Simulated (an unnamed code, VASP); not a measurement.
# Ta3Sb: VASP beside the unnamed code

```xyz
8
Lattice="5.2006 0.0000 0.0000 0.0000 5.2006 0.0000 0.0000 0.0000 5.2006" Properties=species:S:1:pos:R:3 pbc="T T T"
Ta    1.3001    0.0000    2.6003
Ta    2.6003    3.9004    0.0000
Ta    3.9004    0.0000    2.6003
Ta    2.6003    1.3001    0.0000
Ta    0.0000    2.6003    3.9004
Ta    0.0000    2.6003    1.3001
Sb    0.0000    0.0000    0.0000
Sb    2.6003    2.6003    2.6003
```

Alike in both runs: functional LDA; k mesh 8 × 8 × 8; occupations gaussian, width 0.1 eV; no spin polarisation.

The unnamed code relaxed the structure, and its values are those at the end. VASP's run is a single point on that final structure, the one shown.

|  | VASP | unnamed code |
| --- | --- | --- |
| version | VASP 6.6.1 | unnamed code |
| potentials or method | VASP PAW LDA potentials, release 64 (Ta_pv, Sb) | scalar-relativistic, plane waves, PAW |
| plane-wave cutoff (eV) | 520 | 420 |
| valence electrons in the cell | 76 | 108 |

The unnamed code gave:

- gap on the k mesh at the Fermi level (eV): none
- pressure (GPa): 0.0

**Question.** What did VASP give for the same quantities?

**Answer.** gap on the k mesh at the Fermi level (eV): none; pressure (GPa): 1.0.

LDA's correlation is that of Perdew and Zunger in VASP and of Perdew and Wang (1992) in the unnamed code. A gap of «none» marks a metal or a gap that the smearing closes. VASP's potentials hold 76 valence electrons a cell and the unnamed code's 108, so a difference there can come from the potentials and not from the codes.

Spin-orbit coupling is off throughout.

How long it took:

- unnamed code: 19 s of wall time on 2 threads of an AMD EPYC 9R45 (Zen 5), started by `dft run input.yaml --threads 2 --pin off --max-ram 6144MiB --backend cpu --events-out ev --progress --plain --runs-dir out`.

Each run was timed once on a host shared with other jobs, which can slow it. The unnamed code's time covers its whole relaxation, of 5 steps. The unnamed code was a development build.
